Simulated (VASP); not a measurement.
**Si: single point with r2SCAN**

The system is Si.

```xyz
2
Lattice="0.0000 2.0860 2.0860 2.0860 0.0000 2.0860 2.0860 2.0860 0.0000" Properties=species:S:1:pos:R:3 pbc="T T T"
Si   -0.5215   -0.5215   -0.5215
Si    0.5215    0.5215    0.5215
```

| Quantity | Value |
| --- | --- |
| Program | VASP 6.6.1 |
| Task | single point |
| Functional | r2SCAN |
| Potentials or basis | VASP PAW PBE potentials, release 64 (Si) |
| Cutoff | 550 eV |
| k mesh | 13 × 13 × 13 |
| Occupations | fermi-dirac, width 0.08 eV |
| Spin | collinear spin, zero start |
| Starting moments | [0.0, 0.0] μB |

The pressure is 344.3 GPa, the band gap on the k mesh is zero (filled and empty bands overlap) and the net moment is 0.00 μB per cell. The valence electrons inside the program's atomic spheres are Si 2.66.

Levels at points of the mesh, in eV from the Fermi level:
Spin up:
| k point | band 2 | band 3 | band 4 | band 5 | band 6 | band 7 |
| --- | --- | --- | --- | --- | --- | --- |
| (0.00, 0.00, 0.00) | 0.84 | 0.84 | 0.84 | 3.51 | 3.51 | 3.51 |
Spin down:
```tsv
k point	band 1	band 2	band 3	band 4	band 5	band 6	band 7	band 8
(0.00, 0.00, 0.00)	-19.52	0.84	0.84	0.84	3.51	3.51	3.51	8.63
```

Run time: 100 s on 1 thread of Intel Xeon 8481C (shared host), peak memory 0.17 GiB.

Caveat: the cell stands under pressure; the PAW data sets were made with another functional, which shifts forces and pressure a little.
